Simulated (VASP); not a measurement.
AlIn2Sb3:

```xyz
6
Lattice="5.6429 0.0000 0.0000 0.0000 5.6429 0.0000 0.0000 0.0000 5.7242" Properties=species:S:1:pos:R:3 pbc="T T T"
Al    0.0000    0.0000    2.8621
In    0.0000    2.8214    2.8621
In    2.8214    0.0000    2.8621
Sb    0.0000    0.0000    0.0000
Sb    2.8214    2.8214    2.8621
Sb    2.8214    2.8214    0.0000
```

The cell was generated, and may not be a known phase.

| Property | Result |
| --- | --- |
| Program | VASP 6.6.1 |
| Task | relaxation of cell and atoms |
| Functional | PBE |
| Potentials or basis | VASP PAW PBE potentials, release 64 (Al, In_d, Sb) |
| Cutoff | 600 eV |
| k mesh | 4 × 4 × 4 |
| Occupations | gaussian, width 0.1 eV |
| Spin | no spin polarisation |

At the start: pressure 2.4 GPa; volume 30.38 Å³/atom.

Question: How do energy, volume and symmetry change on relaxing?

Answer: Over 4 steps the energy falls by 16.3 meV/atom and the volume is 32.13 Å³/atom (+5.8 %); space group P4/mmm (No. 123, to 0.1 Å) before and after.

The path:
| step | energy change (eV) | largest force (eV/Å) | pressure (GPa) | volume (Å³) |
| --- | --- | --- | --- | --- |
| 1 | 0.0000 | 0.0000 | 2.36 | 182.27 |
| 2 | -0.0948 | 0.0000 | -0.31 | 194.28 |
| 3 | -0.0952 | 0.0000 | -0.16 | 193.43 |
| 4 | -0.0976 | 0.0000 | 0.00 | 192.80 |

Final structure:
```
Al In Sb
1.0
     5.80279    0.00000    0.00000
     0.00000    5.80279    0.00000
     0.00000    0.00000    5.72576
Al In Sb
1 2 3
Direct
  0.00000 0.00000 0.50000
  0.00000 0.50000 0.50000
  0.50000 0.00000 0.50000
  0.00000 0.00000 0.00000
  0.50000 0.50000 0.50000
  0.50000 0.50000 0.00000
```

Cost: the PBE cell relaxation behind this (6 atoms in its input) took 5.4 min of wall time on one MPI rank of Intel Xeon Platinum 8259CL (Skylake/Cascade Lake). Command: `mpirun -np 1 vasp_std > vasp.out`. The host was shared with other jobs, which can slow a run.
